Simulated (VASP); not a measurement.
# MgO (Fm-3m) in VASP: further runs

MgO is run at these levels: PBE+D3(BJ); tasks: single point, relaxation of cell and atoms.

Everything below comes from runs of VASP 6.6.1. Logs are shortened: lines on timing, memory, paths and dates and some standing lists are left out, and cuts for length are marked.

**The experiment to reproduce.**

“Electronic structure of alkaline earth and post-transition metal oxides”, 2009, arxiv:0908.1581 quotes, for a bulk crystal of MgO: band gap 7.83 eV.

The runs below are set against these values where they give the same quantity.

## 1. The cell of the first run

The structure is cubic, space group Fm-3m (No. 225). The conventional cell has a = 4.217 Å, b = 4.217 Å, c = 4.217 Å, α = 90.00°, β = 90.00°, γ = 90.00°. Mg (site symmetry m-3m) has 6 O at 2.11 Å within 2.8 Å. Within 2.8 Å of O (site symmetry m-3m) lie 6 Mg at 2.11 Å.

## 2. Single point, PBE+D3(BJ)

Contents of INCAR:

```
PREC = Accurate
ENCUT = 600
EDIFF = 1E-6
ISMEAR = 0
SIGMA = 0.1
LREAL = F
LASPH = T
NELM = 120
ALGO = Normal
ISIF = 2
LWAVE = F
LCHARG = F
GGA = PE
IVDW = 12
NBANDS = 11
GGA_COMPAT = F
```

Contents of KPOINTS:

```
Automatic mesh
0
Gamma
  8 8 8
```

Contents of POSCAR:

```
MgO
1.0
    0.0000000000      2.1085000000      2.1085000000
    2.1085000000      0.0000000000      2.1085000000
    2.1085000000      2.1085000000      0.0000000000
Mg O
1 1
Direct
    0.0000000000      0.0000000000      0.0000000000
    0.5000000000      0.5000000000      0.5000000000
```

Potentials or basis: VASP PAW PBE potentials, release 64 (Mg, O).

Started as:

```
cat potpaw_PBE.64/Mg/POTCAR potpaw_PBE.64/O/POTCAR > POTCAR
mpirun -np 1 vasp_std > vasp.out
```

OUTCAR:

```text
PREC = Accurate
   ENCUT = 600
   EDIFF = 1E-6
   ISMEAR = 0
   LREAL = F
   LASPH = T
   NELM = 120
   ISIF = 2
   GGA = PE
   IVDW = 12
 IVDW          = 12

 ion  position               nearest neighbor table
   1  0.000  0.000  0.000-   2 2.11   2 2.11   2 2.11   2 2.11   2 2.11   2 2.11
   2  0.500  0.500  0.500-   1 2.11   1 2.11   1 2.11   1 2.11   1 2.11   1 2.11

  LATTYP: Found a face centered cubic cell.
 ALAT       =     4.2170000000

  Lattice vectors:

 A1 = (   0.0000000000,   2.1085000000,   2.1085000000)
 A2 = (   2.1085000000,   0.0000000000,   2.1085000000)
 A3 = (   2.1085000000,   2.1085000000,   0.0000000000)

Analysis of symmetry for initial positions (statically):
=====================================================================
 Subroutine PRICEL returns:
 Original cell was already a primitive cell.

 Routine SETGRP: Setting up the symmetry group for a
 face centered cubic supercell.

 Subroutine GETGRP returns: Found 48 space group operations
 (whereof 48 operations were pure point group operations)
 out of a pool of 48 trial point group operations.

The static configuration has the point symmetry O_h .

Analysis of symmetry for dynamics (positions and initial velocities):
=====================================================================
 Subroutine PRICEL returns:
 Original cell was already a primitive cell.

 Routine SETGRP: Setting up the symmetry group for a
 face centered cubic supercell.

 Subroutine GETGRP returns: Found 48 space group operations
 (whereof 48 operations were pure point group operations)
 out of a pool of 48 trial point group operations.

The dynamic configuration has the point symmetry O_h .

 Subroutine INISYM returns: Found 48 space group operations
 (whereof 48 operations are pure point group operations),
 and found     1 'primitive' translations

----------------------------------------------------------------------------------------

                                     Primitive cell

  volume of cell :      18.7478

  direct lattice vectors                    reciprocal lattice vectors
     0.000000000  2.108500000  2.108500000    -0.237135404  0.237135404  0.237135404
     2.108500000  0.000000000  2.108500000     0.237135404 -0.237135404  0.237135404
     2.108500000  2.108500000  0.000000000     0.237135404  0.237135404 -0.237135404

  length of vectors
     2.981869296  2.981869296  2.981869296     0.410730569  0.410730569  0.410730569

  position of ions in fractional coordinates (direct lattice)
     0.000000000  0.000000000  0.000000000
     0.500000000  0.500000000  0.500000000

  ion indices of the primitive-cell ions
   primitive index   ion index
                 1           1
                 2           2

----------------------------------------------------------------------------------------

 KPOINTS: Automatic mesh

Automatic generation of k-mesh.
 Grid dimensions read from file:
 generate k-points for:    8    8    8

 Generating k-lattice:

  Cartesian coordinates                     Fractional coordinates (reciprocal lattice)
    -0.029641926  0.029641926  0.029641926     0.125000000  0.000000000  0.000000000
     0.029641926 -0.029641926  0.029641926     0.000000000  0.125000000  0.000000000
     0.029641926  0.029641926 -0.029641926     0.000000000  0.000000000  0.125000000

  Length of vectors
     0.051341321  0.051341321  0.051341321

  Shift w.r.t. Gamma in fractional coordinates (k-lattice)
     0.000000000  0.000000000  0.000000000

 Subroutine IBZKPT returns following result:
 ===========================================

 Found     29 irreducible k-points:

 Following reciprocal coordinates:
            Coordinates               Weight
  0.000000  0.000000  0.000000      1.000000
  0.125000  0.000000  0.000000      8.000000
  0.250000  0.000000  0.000000      8.000000
  0.375000  0.000000  0.000000      8.000000
  0.500000  0.000000  0.000000      4.000000
  0.125000  0.125000  0.000000      6.000000
[... 16 lines left out ...]
  0.500000  0.250000  0.125000     48.000000
 -0.375000  0.250000  0.125000     24.000000
 [... further k-points ...]
   k-points           NKPTS =     29   k-points in BZ     NKDIM =     29   number of bands    NBANDS=     11
   number of dos      NEDOS =    301   number of ions     NIONS =      2
   total plane-waves  NPLWV =  13824
   dimension x,y,z NGX =    24 NGY =   24 NGZ =   24
   dimension x,y,z NGXF=    48 NGYF=   48 NGZF=   48
   ions per type =               1   1
   NGX,Y,Z   is equivalent  to a cutoff of  13.38, 13.38, 13.38 a.u.
   NGXF,Y,Z  is equivalent  to a cutoff of  26.76, 26.76, 26.76 a.u.
 SYSTEM =  unknown system
   PREC   = accura    normal or accurate (medium, high low for compatibility)
   ISTART =      0    job   : 0-new  1-cont  2-samecut
   ICHARG =      2    charge: 1-file 2-atom 10-const
   ISPIN  =      1    spin polarized calculation?
   LNONCOLLINEAR =      F non collinear calculations
   LSORBIT =      F    spin-orbit coupling
   LASPH  =      T    aspherical Exc in radial PAW
   ENCUT  =  600.0 eV  44.10 Ry    6.64 a.u.   5.96  5.96  5.96*2*pi/ulx,y,z
   NELM   =    120;   NELMIN=  2; NELMDL= -5     # of ELM steps
   EDIFF  = 0.1E-05   stopping-criterion for ELM
   LREAL  =      F    real-space projection
   EDIFFG = 0.1E-04   stopping-criterion for IOM
   NSW    =      0    number of steps for IOM
   IBRION =     -1    ionic relax: 0-MD 1-quasi-New 2-CG
   NFREE  =      0    steps in history (QN), initial steepest desc. (CG)
   ISIF   =      2    stress and relaxation
   ISYM   =      2    0-nonsym 1-usesym 2-fastsym
   POTIM  = 0.5000    time-step for ionic-motion
   TEBEG  =    0.0;   TEEND  =   0.0 temperature during run
   PSTRESS=    0.0 pullay stress
   NELECT =       8.0000    total number of electrons
   NUPDOWN=      -1.0000    fix difference up-down
   EMIN   =  10.00;   EMAX   =-10.00  energy-range for DOS
   EFERMI =   0.00;   METHOD = LEGACY
   ISMEAR =     0;   SIGMA  =   0.10  broadening in eV -4-tet -1-fermi 0-gaus
   EFERMI_NEDOS =   21; number of points for ismear=-14 and -15
   IALGO  =     38    algorithm
   IMIX   =      4    mixing-type and parameters
     AMIX     =   0.40;   BMIX     =  1.00
     AMIX_MAG =   1.60;   BMIX_MAG =  1.00
  volume/ion in A,a.u.               =       9.37        63.26
  Fermi-wavevector in a.u.,A,eV,Ry     =   1.232503  2.329092 20.668107  1.519063
  Thomas-Fermi vector in A             =   2.367270
   LORBIT       =      0    0 simple, 1 ext, 2 COOP (PROOUT), +10 PAW based schemes
   GGA     = PE    functional components
   LHFCALC =     F    Hartree Fock is set to
   AEXX    =    0.0000 exact exchange contribution
   IVDW    =    12    specifies the selected vdW correction
   LEPSILON=     F    determine dielectric tensor
   LRPA    =     F    only Hartree local field effects (RPA)
 non-spin polarized calculation
 Gauss-broadening in eV      SIGMA  =   0.10
  energy-cutoff  :      600.00
  volume of cell :       18.75
 maximum number of plane-waves:       638
   NGX = 11   NGY = 11   NGZ = 11

 number of electron       8.0000005 magnetization

 Free energy of the ion-electron system (eV)
  ---------------------------------------------------
  ext. energy  EPLUGINS =         0.00000000
  ---------------------------------------------------
  free energy    TOTEN  =       -11.91055272 eV

  energy without entropy =      -11.91055272  energy(sigma->0) =      -11.91055272

 E-fermi :   3.6514     XC(G=0): -11.0616

 val. band max:        3.1587128868   @ k =   0.0000   0.0000   0.0000
 cond. band min:       7.8522554640   @ k =   0.0000   0.0000   0.0000
 fundamental gap:      4.6935425773
 Fermi energy:         3.6513834173

 k-point     1 :       0.0000    0.0000    0.0000
  band No.  band energies     occupation
      1     -14.0858      2.00000
      2       3.1587      2.00000
      3       3.1587      2.00000
      4       3.1587      2.00000
      5       7.8523      0.00000
      6      18.9410      0.00000
      7      18.9410      0.00000
      8      18.9410      0.00000
      9      22.8472      0.00000
     10      24.6187      0.00000
     11      24.6187      0.00000

 k-point     2 :       0.1250    0.0000    0.0000
  band No.  band energies     occupation
      1     -13.9238      2.00000
      2       2.2059      2.00000
      3       3.0562      2.00000
      4       3.0562      2.00000
      5       8.7669      0.00000
      6      17.2626      0.00000
      7      19.2977      0.00000
      8      19.2977      0.00000
      9      23.6452      0.00000
     10      23.6452      0.00000
     11      24.9964      0.00000

 k-point     3 :       0.2500    0.0000    0.0000
  band No.  band energies     occupation
      1     -13.5027      2.00000
      2       0.5069      2.00000
      3       2.8202      2.00000
      4       2.8202      2.00000
      5      10.2155      0.00000
      6      15.7126      0.00000
      7      19.7847      0.00000
      8      19.7847      0.00000
      9      23.2556      0.00000
     10      23.2556      0.00000
     11      25.0937      0.00000

 k-point     4 :       0.3750    0.0000    0.0000
  band No.  band energies     occupation
      1     -13.0282      2.00000
      2      -0.8948      2.00000
      3       2.5982      2.00000
      4       2.5982      2.00000
      5      10.9360      0.00000
      6      15.5034      0.00000
      7      19.6053      0.00000
      8      19.6053      0.00000
      9      24.3074      0.00000
     10      24.5670      0.00000
     11      24.5670      0.00000
[... 239 lines left out ...]
 k-point    22 :       0.3750    0.2500    0.1250
  band No.  band energies     occupation
      1     -13.2011      2.00000
      2       0.1520      2.00000
      3       2.0122      2.00000
      4       2.5472      2.00000
      5      11.6169      0.00000
      6      14.6333      0.00000
      7      18.2015      0.00000
      8      20.6650      0.00000
      9      21.2397      0.00000
     10      25.5587      0.00000
     11      28.9261      0.00000

 k-point    23 :       0.5000    0.2500    0.1250
  band No.  band energies     occupation
      1     -12.8275      2.00000
      2      -0.5350      2.00000
      3       1.4394      2.00000
      4       2.2960      2.00000
      5      12.6248      0.00000
      6      14.7890      0.00000
      7      17.0419      0.00000
      8      20.2612      0.00000
      9      22.8066      0.00000
     10      25.5216      0.00000
     11      29.1249      0.00000

 k-point    24 :      -0.3750    0.2500    0.1250
  band No.  band energies     occupation
      1     -12.6615      2.00000
      2      -0.8270      2.00000
      3       1.2326      2.00000
      4       2.1771      2.00000
      5      12.8071      0.00000
      6      15.3242      0.00000
      7      16.6135      0.00000
      8      20.0151      0.00000
      9      23.6453      0.00000
     10      25.1904      0.00000
     11      29.2644      0.00000

 [... further k-points ...]

------------------------ aborting loop because EDIFF is reached ----------------------------------------

 Edisp (eV)   -0.58410

 E8    (eV) :    -0.2287

  FORCE on cell =-STRESS in cart. coord.  units (eV):
  Direction    XX          YY          ZZ          XY          YZ          ZX
  --------------------------------------------------------------------------------------
  -------------------------------------------------------------------------------------
  Total      -0.23772    -0.23772    -0.23772     0.00000     0.00000     0.00000
  in kB     -20.31550   -20.31550   -20.31550     0.00000     0.00000     0.00000
  external pressure =      -20.32 kB  Pullay stress =        0.00 kB

 VOLUME and BASIS-vectors are now :
 -----------------------------------------------------------------------------
  energy-cutoff  :      600.00
  volume of cell :       18.75
      direct lattice vectors                 reciprocal lattice vectors
     0.000000000  2.108500000  2.108500000    -0.237135404  0.237135404  0.237135404
     2.108500000  0.000000000  2.108500000     0.237135404 -0.237135404  0.237135404
     2.108500000  2.108500000  0.000000000     0.237135404  0.237135404 -0.237135404

 POSITION                                       TOTAL-FORCE (eV/Angst)
 -----------------------------------------------------------------------------------
      0.00000      0.00000      0.00000         0.000000      0.000000      0.000000
      2.10850      2.10850      2.10850        -0.000000     -0.000000      0.000000
 -----------------------------------------------------------------------------------
    total drift:                               -0.000000     -0.000000      0.000000

  FREE ENERGIE OF THE ION-ELECTRON SYSTEM (eV)
  ---------------------------------------------------
  free  energy   TOTEN  =       -12.4946493288 eV

  energy  without entropy=      -12.4946493288  energy(sigma->0) =      -12.49464933
```

It used 7.6 s of CPU time on 1 thread of Intel Xeon 8481C, with other jobs on the host.

What came out:

```yaml
Free_energy: -12.4946 eV
Pressure: -2.0 GPa
Band_gap_on_the_k_mesh: 4.69 eV
Dispersion_energy_per_atom: -0.292 eV
```

Levels at points of the mesh, in eV from the valence-band top:
| k point | band 2 | band 3 | band 4 | band 5 | band 6 | band 7 |
| --- | --- | --- | --- | --- | --- | --- |
| (0.00, 0.00, 0.00) | 0.00 | 0.00 | 0.00 | 4.69 | 15.78 | 15.78 |
| (0.50, 0.00, 0.00) | -4.60 | -0.65 | -0.65 | 7.88 | 12.57 | 16.28 |
| (0.50, 0.50, 0.00) | -4.07 | -1.34 | -1.34 | 9.12 | 9.93 | 13.06 |

Expect the measured gap to be larger: semilocal functionals such as PBE lack the derivative discontinuity.

(Continued in part 2 of 2.)
